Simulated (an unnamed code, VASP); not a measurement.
MgS in VASP and in the unnamed code

```
CELL_PARAMETERS angstrom
-0.08689 2.51463 2.51463
2.51463 -0.08689 2.51463
2.51463 2.51463 -0.08689
ATOMIC_POSITIONS crystal
Mg 0.00000 0.00000 0.00000
S 0.50000 0.50000 0.50000
```

Change from the starting cell: shear_111 strain -5.0%.

Alike in both runs: task single point; functional r2SCAN; k mesh 8 × 8 × 8; no spin polarisation.

|  | VASP | unnamed code |
| --- | --- | --- |
| version | VASP 6.6.1 | unnamed code |
| potentials or method | VASP PAW PBE potentials, release 64 (Mg_sv, S) | plane waves, PAW |
| plane-wave cutoff (eV) | 920 | 500 |
| occupations | gaussian, width 0.01 eV | fixed |
| valence electrons in the cell | 16 | 16 |

```csv
,VASP,unnamed code,unnamed code less VASP
gap on the k mesh at the Fermi level (eV),3.21,3.18,-0.033
pressure (GPa),4.6,4.6,-0.09
"traceless stress, the component that is largest in VASP (GPa)",2.02,2.05,+0.027
```

VASP's potentials were made for PBE, not for r2SCAN.
